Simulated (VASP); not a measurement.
Crystal: Al.

```
CELL_PARAMETERS angstrom
-1.57590 1.65692 1.65798
1.47948 -1.59764 1.50228
1.61445 1.63620 -1.59870
ATOMIC_POSITIONS crystal
Al 0.00000 0.00000 0.00000
```

| Item | Value |
| --- | --- |
| Program | VASP 6.6.1 |
| Task | relaxation of cell and atoms |
| Functional | PBE |
| Potentials or basis | VASP PAW PBE potentials, release 64 (Al) |
| Cutoff | 600 eV |
| k mesh | 11 × 12 × 12 |
| Occupations | fermi-dirac, width 0.05 eV |
| Spin | no spin polarisation |

At the start: pressure 4.6 GPa; volume 16.08 Å³/atom.

**Question.** Where does the relaxation end?

**Answer.** Over 29 steps the energy falls by 122.3 meV/atom and the volume is 16.48 Å³/atom (+2.5 %); space group C2/m (No. 12, to 0.1 Å) before, Fm-3m (No. 225, to 0.1 Å).

The path:
```
step  energy change (eV)  largest force (eV/Å)  pressure (GPa)  volume (Å³)
   1              0.0000                0.0000            4.56        16.08
   2             -0.0205                0.0000           -0.87        17.16
   3             -0.0205                0.0000           -0.78        17.13
   4             -0.0244                0.0000           -0.56        17.04
   5             -0.0272                0.0000           -0.21        16.94
   6             -0.0340                0.0000            0.65        16.72
   7             -0.0401                0.0000            3.35        16.24
   8             -0.0410                0.0000            3.38        16.23
   9             -0.0438                0.0000            3.51        16.22
  10             -0.0473                0.0000            3.79        16.19
  11             -0.0482                0.0000            4.41        16.11
  12             -0.0489                0.0000            4.13        16.14
  13             -0.0532                0.0000            3.79        16.19
  14             -0.0645                0.0000            2.77        16.34
  15             -0.0796                0.0000            0.88        16.64
  16             -0.0904                0.0000           -2.19        17.21
  17             -0.0974                0.0000           -1.92        17.09
  18             -0.1108                0.0000           -0.78        16.73
  19             -0.1126                0.0000           -0.11        16.56
  20             -0.1127                0.0000            0.16        16.50
  21             -0.1166                0.0000            0.15        16.47
  22             -0.1197                0.0000            0.49        16.39
  23             -0.1206                0.0000            0.32        16.42
  24             -0.1207                0.0000            0.35        16.42
  25             -0.1217                0.0000            0.03        16.48
  26             -0.1220                0.0000           -0.30        16.55
  27             -0.1222                0.0000           -0.07        16.50
  28             -0.1223                0.0000           -0.04        16.49
  29             -0.1223                0.0000            0.01        16.48
```

Final structure:
```
CELL_PARAMETERS angstrom
-1.39822 1.98662 1.42237
1.42375 -2.02387 1.44421
1.44057 2.02908 -1.42236
ATOMIC_POSITIONS crystal
Al 0.00000 0.00000 0.00000
```

Cost: the PBE cell relaxation behind this needed 3.2 min (wall time) on one MPI rank of Intel Xeon 6975P-C (Granite Rapids). The command was `mpirun -np 1 vasp_std > vasp.out`. The host was shared with other jobs.
